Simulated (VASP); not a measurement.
# SiC (P6_3mc) in VASP: a series of runs

Aim: see how the results for SiC move with the level of theory and the settings. Levels: revPBE+D3(BJ), PBEsol+D3(BJ), PBE. Tasks: single point.

Program: VASP 6.6.1. These are calculated values, not measurements. Logs are shortened: lines on timing, memory, paths and dates and some standing lists are left out, and cuts for length are marked.

**1. The cell of the first run**

Symmetry: P6_3mc, No. 186, hexagonal system. The conventional cell has a = 3.052 Å, b = 3.052 Å, c = 5.007 Å, α = 90.00°, β = 90.00°, γ = 120.00°. Si (site symmetry 3m) has 4 C at 1.87 to 1.88 Å within 2.5 Å. Within 2.5 Å of C (site symmetry 3m) lie 4 Si at 1.87 to 1.88 Å.

**2. Single point, revPBE+D3(BJ) (10.10 Å³/atom)**

The input, INCAR:

```
  PREC = Accurate
  ENCUT = 600
  EDIFF = 1E-6
  ISMEAR = 0
  SIGMA = 0.05
  LREAL = False
  LASPH = True
  NELM = 120
  ALGO = Normal
  ISIF = 2
  LWAVE = False
  LCHARG = False
  GGA = RE
  IVDW = 12
  NBANDS = 16
  GGA_COMPAT = False
```

The input, KPOINTS:

```
regular mesh
0
Gamma
  8 8 6
```

The input, POSCAR:

```
SiC
1.0
    3.0518009718      0.0000000000      0.0000000000
   -1.5259004859      2.6429371689      0.0000000000
    0.0000000000      0.0000000000      5.0070926750
Si C
2 2
Direct
    0.3333333333      0.6666666667      0.0045775428
    0.6666666667      0.3333333333      0.5045775428
    0.3333333333      0.6666666667      0.3804224572
    0.6666666667      0.3333333333      0.8804224572
```

Potentials or basis: VASP PAW PBE potentials, release 64 (Si, C).

The run is started by

```bash
$ cat potpaw_PBE.64/Si/POTCAR potpaw_PBE.64/C/POTCAR > POTCAR
$ mpirun -np 1 vasp_std > vasp.out
```

OUTCAR:

```text
PREC = Accurate
   ENCUT = 600
   EDIFF = 1E-6
   ISMEAR = 0
   LREAL = False
   LASPH = True
   NELM = 120
   ISIF = 2
   GGA = RE
   IVDW = 12
 IVDW          = 12

 ion  position               nearest neighbor table
   1  0.333  0.667  0.005-   4 1.87   4 1.87   4 1.87   3 1.88   2 3.06   2 3.06   2 3.06   2 3.06
                             2 3.06   2 3.06
   2  0.667  0.333  0.505-   3 1.87   3 1.87   3 1.87   4 1.88   1 3.06   1 3.06   1 3.06   1 3.06
                             1 3.06   1 3.06
   3  0.333  0.667  0.380-   2 1.87   2 1.87   2 1.87   1 1.88
   4  0.667  0.333  0.880-   1 1.87   1 1.87   1 1.87   2 1.88

  LATTYP: Found a hexagonal cell.
 ALAT       =     3.0518009718
 C/A-ratio  =     1.6407009242

  Lattice vectors:

 A1 = (   3.0518009718,   0.0000000000,   0.0000000000)
 A2 = (  -1.5259004859,   2.6429371689,   0.0000000000)
 A3 = (   0.0000000000,   0.0000000000,   5.0070926750)

Analysis of symmetry for initial positions (statically):
=====================================================================
 Subroutine PRICEL returns:
 Original cell was already a primitive cell.

 Routine SETGRP: Setting up the symmetry group for a
 hexagonal supercell.

 Subroutine GETGRP returns: Found 12 space group operations
 (whereof  6 operations were pure point group operations)
 out of a pool of 24 trial point group operations.

The static configuration has the point symmetry C_3v.
 The point group associated with its full space group is C_6v.

Analysis of symmetry for dynamics (positions and initial velocities):
=====================================================================
 Subroutine PRICEL returns:
 Original cell was already a primitive cell.

 Routine SETGRP: Setting up the symmetry group for a
 hexagonal supercell.

 Subroutine GETGRP returns: Found 12 space group operations
 (whereof  6 operations were pure point group operations)
 out of a pool of 24 trial point group operations.

The dynamic configuration has the point symmetry C_3v.
 The point group associated with its full space group is C_6v.

 Subroutine INISYM returns: Found 12 space group operations
 (whereof  6 operations are pure point group operations),
 and found     1 'primitive' translations

----------------------------------------------------------------------------------------

                                     Primitive cell

  volume of cell :      40.3858

  direct lattice vectors                    reciprocal lattice vectors
     3.051800972  0.000000000  0.000000000     0.327675366  0.189183461  0.000000000
    -1.525900486  2.642937169  0.000000000     0.000000000  0.378366921  0.000000000
     0.000000000  0.000000000  5.007092675     0.000000000  0.000000000  0.199716695

  length of vectors
     3.051800972  3.051800972  5.007092675     0.378366921  0.378366921  0.199716695

  position of ions in fractional coordinates (direct lattice)
     0.333333333  0.666666667  0.004577543
     0.666666667  0.333333333  0.504577543
     0.333333333  0.666666667  0.380422457
     0.666666667  0.333333333  0.880422457

  ion indices of the primitive-cell ions
   primitive index   ion index
                 1           1
                 2           2
                 3           3
                 4           4

----------------------------------------------------------------------------------------

 KPOINTS: regular mesh

Automatic generation of k-mesh.
 Grid dimensions read from file:
 generate k-points for:    8    8    6

 Generating k-lattice:

  Cartesian coordinates                     Fractional coordinates (reciprocal lattice)
     0.040959421  0.023647933  0.000000000     0.125000000  0.000000000  0.000000000
     0.000000000  0.047295865  0.000000000     0.000000000  0.125000000  0.000000000
     0.000000000  0.000000000  0.033286116     0.000000000  0.000000000  0.166666667

  Length of vectors
     0.047295865  0.047295865  0.033286116

  Shift w.r.t. Gamma in fractional coordinates (k-lattice)
     0.000000000  0.000000000  0.000000000

 Subroutine IBZKPT returns following result:
 ===========================================

 Found     40 irreducible k-points:

 Following reciprocal coordinates:
            Coordinates               Weight
  0.000000  0.000000  0.000000      1.000000
  0.125000 -0.000000  0.000000      6.000000
  0.250000 -0.000000  0.000000      6.000000
  0.375000 -0.000000  0.000000      6.000000
  0.500000 -0.000000  0.000000      3.000000
  0.125000  0.125000  0.000000      6.000000
[... 16 lines left out ...]
  0.250000 -0.000000  0.333333     12.000000
  0.375000 -0.000000  0.333333     12.000000
 [... further k-points ...]
   k-points           NKPTS =     40   k-points in BZ     NKDIM =     40   number of bands    NBANDS=     16
   number of dos      NEDOS =    301   number of ions     NIONS =      4
   total plane-waves  NPLWV =  23040
   dimension x,y,z NGX =    24 NGY =   24 NGZ =   40
   dimension x,y,z NGXF=    48 NGYF=   48 NGZF=   80
   ions per type =               2   2
   NGX,Y,Z   is equivalent  to a cutoff of  13.07, 13.07, 13.28 a.u.
   NGXF,Y,Z  is equivalent  to a cutoff of  26.15, 26.15, 26.56 a.u.
 SYSTEM =  unknown system
   PREC   = accura    normal or accurate (medium, high low for compatibility)
   ISTART =      0    job   : 0-new  1-cont  2-samecut
   ICHARG =      2    charge: 1-file 2-atom 10-const
   ISPIN  =      1    spin polarized calculation?
   LNONCOLLINEAR =      F non collinear calculations
   LSORBIT =      F    spin-orbit coupling
   LASPH  =      T    aspherical Exc in radial PAW
   ENCUT  =  600.0 eV  44.10 Ry    6.64 a.u.   6.10  6.10 10.00*2*pi/ulx,y,z
   NELM   =    120;   NELMIN=  2; NELMDL= -5     # of ELM steps
   EDIFF  = 0.1E-05   stopping-criterion for ELM
   LREAL  =      F    real-space projection
   EDIFFG = 0.1E-04   stopping-criterion for IOM
   NSW    =      0    number of steps for IOM
   IBRION =     -1    ionic relax: 0-MD 1-quasi-New 2-CG
   NFREE  =      0    steps in history (QN), initial steepest desc. (CG)
   ISIF   =      2    stress and relaxation
   ISYM   =      2    0-nonsym 1-usesym 2-fastsym
   POTIM  = 0.5000    time-step for ionic-motion
   TEBEG  =    0.0;   TEEND  =   0.0 temperature during run
   PSTRESS=    0.0 pullay stress
   NELECT =      16.0000    total number of electrons
   NUPDOWN=      -1.0000    fix difference up-down
   EMIN   =  10.00;   EMAX   =-10.00  energy-range for DOS
   EFERMI =   0.00;   METHOD = LEGACY
   ISMEAR =     0;   SIGMA  =   0.05  broadening in eV -4-tet -1-fermi 0-gaus
   EFERMI_NEDOS =   21; number of points for ismear=-14 and -15
   IALGO  =     38    algorithm
   IMIX   =      4    mixing-type and parameters
     AMIX     =   0.40;   BMIX     =  1.00
     AMIX_MAG =   1.60;   BMIX_MAG =  1.00
  volume/ion in A,a.u.               =      10.10        68.13
  Fermi-wavevector in a.u.,A,eV,Ry     =   1.202371  2.272152 19.669898  1.445697
  Thomas-Fermi vector in A             =   2.338154
   LORBIT       =      0    0 simple, 1 ext, 2 COOP (PROOUT), +10 PAW based schemes
   GGA     = RE    functional components
   LHFCALC =     F    Hartree Fock is set to
   AEXX    =    0.0000 exact exchange contribution
   IVDW    =    12    specifies the selected vdW correction
   LEPSILON=     F    determine dielectric tensor
   LRPA    =     F    only Hartree local field effects (RPA)
 non-spin polarized calculation
 Gauss-broadening in eV      SIGMA  =   0.05
  energy-cutoff  :      600.00
  volume of cell :       40.39
 maximum number of plane-waves:      1364
   NGX = 13   NGY = 13   NGZ = 21

 number of electron      15.9999998 magnetization

 Free energy of the ion-electron system (eV)
  ---------------------------------------------------
  ext. energy  EPLUGINS =         0.00000000
  ---------------------------------------------------
  free energy    TOTEN  =       -28.82482753 eV

  energy without entropy =      -28.82482753  energy(sigma->0) =      -28.82482753

 E-fermi :   8.8751     XC(G=0): -11.4092

 val. band max:        8.6001354302   @ k =   0.0000   0.0000   0.0000
 cond. band min:      11.1184725970   @ k =   0.3750   0.2500   0.0000
 fundamental gap:      2.5183371668
 Fermi energy:         8.8751389935

 k-point     1 :       0.0000    0.0000    0.0000
  band No.  band energies     occupation
      1      -7.1762      2.00000
      2      -3.5317      2.00000
      3      -0.2226      2.00000
      4       7.2747      2.00000
      5       7.2747      2.00000
      6       8.4911      2.00000
[... 8 lines left out ...]
     15      17.7492      0.00000
     16      20.1941      0.00000

 k-point     2 :       0.1250   -0.0000    0.0000
  band No.  band energies     occupation
      1      -6.9009      2.00000
      2      -3.2991      2.00000
      3       0.0324      2.00000
      4       5.8826      2.00000
      5       6.8333      2.00000
      6       7.6378      2.00000
[... 8 lines left out ...]
     15      18.3545      0.00000
     16      18.5533      0.00000

 k-point     3 :       0.2500   -0.0000    0.0000
  band No.  band energies     occupation
      1      -6.0930      2.00000
      2      -2.6591      2.00000
      3       0.7371      2.00000
      4       3.4227      2.00000
      5       5.6284      2.00000
      6       6.0467      2.00000
[... 8 lines left out ...]
     15      18.8428      0.00000
     16      19.5483      0.00000

 k-point     4 :       0.3750   -0.0000    0.0000
  band No.  band energies     occupation
      1      -4.8404      2.00000
      2      -2.0067      2.00000
      3       0.9295      2.00000
      4       2.3154      2.00000
      5       3.5451      2.00000
      6       5.4504      2.00000
[... 8 lines left out ...]
     15      20.0786      0.00000
     16      20.9645      0.00000
[... 324 lines left out ...]
 k-point    22 :       0.1250   -0.0000    0.3333
  band No.  band energies     occupation
      1      -6.3553      2.00000
      2      -4.8121      2.00000
      3       2.3705      2.00000
      4       5.9176      2.00000
      5       6.3195      2.00000
      6       7.1705      2.00000
[... 8 lines left out ...]
     15      17.4983      0.00000
     16      19.3810      0.00000

 k-point    23 :       0.2500   -0.0000    0.3333
  band No.  band energies     occupation
      1      -5.5595      2.00000
      2      -4.0660      2.00000
      3       2.4941      2.00000
      4       4.2405      2.00000
      5       4.5256      2.00000
      6       6.4327      2.00000
[... 8 lines left out ...]
     15      19.1512      0.00000
     16      19.7506      0.00000

 k-point    24 :       0.3750   -0.0000    0.3333
  band No.  band energies     occupation
      1      -4.3400      2.00000
      2      -3.0098      2.00000
      3       0.9503      2.00000
      4       2.2146      2.00000
      5       4.5193      2.00000
      6       5.8594      2.00000
[... 8 lines left out ...]
     15      20.5689      0.00000
     16      20.8803      0.00000

 [... further k-points ...]

------------------------ aborting loop because EDIFF is reached ----------------------------------------

 Edisp (eV)   -2.45291

 E8    (eV) :    -1.6060

  FORCE on cell =-STRESS in cart. coord.  units (eV):
  Direction    XX          YY          ZZ          XY          YZ          ZX
  --------------------------------------------------------------------------------------
  -------------------------------------------------------------------------------------
  Total       0.29564     0.29564     0.29563     0.00000    -0.00000     0.00000
  in kB      11.72854    11.72854    11.72827     0.00000    -0.00000     0.00000
  external pressure =       11.73 kB  Pullay stress =        0.00 kB

 VOLUME and BASIS-vectors are now :
 -----------------------------------------------------------------------------
  energy-cutoff  :      600.00
  volume of cell :       40.39
      direct lattice vectors                 reciprocal lattice vectors
     3.051800972  0.000000000  0.000000000     0.327675366  0.189183461  0.000000000
    -1.525900486  2.642937169  0.000000000     0.000000000  0.378366921  0.000000000
     0.000000000  0.000000000  5.007092675     0.000000000  0.000000000  0.199716695

 POSITION                                       TOTAL-FORCE (eV/Angst)
 -----------------------------------------------------------------------------------
     -0.00000      1.76196      0.02292        -0.000000     -0.000000      0.007764
      1.52590      0.88098      2.52647         0.000000      0.000000      0.007764
     -0.00000      1.76196      1.90481        -0.000000      0.000000     -0.007764
      1.52590      0.88098      4.40836         0.000000     -0.000000     -0.007764
 -----------------------------------------------------------------------------------
    total drift:                               -0.000000      0.000000     -0.000195

  FREE ENERGIE OF THE ION-ELECTRON SYSTEM (eV)
  ---------------------------------------------------
  free  energy   TOTEN  =       -31.2777370661 eV

  energy  without entropy=      -31.2777370661  energy(sigma->0) =      -31.27773707
```

Run time: 18 s. Hardware: 1 thread of Intel Xeon Platinum 8259CL at 2.50GHz (Skylake/Cascade Lake), shared host; peak memory 0.18 GiB.

What came out:

* Free energy: -31.2777 eV
* Pressure: 1.2 GPa
* Largest force: 0.008 eV/Å
* Band gap on the k mesh: 2.52 eV (least direct gap 4.04 eV)
* Dispersion energy per atom: -0.613 eV

Forces in eV/Å, atoms in the order of the input:
```
Si   0.000  0.000  0.008
Si   0.000  0.000  0.008
C    0.000  0.000 -0.008
C    0.000  0.000 -0.008
```

Caveat: the PAW data sets were made with another functional, which shifts forces and pressure a little.

[end of part 1 of 3]
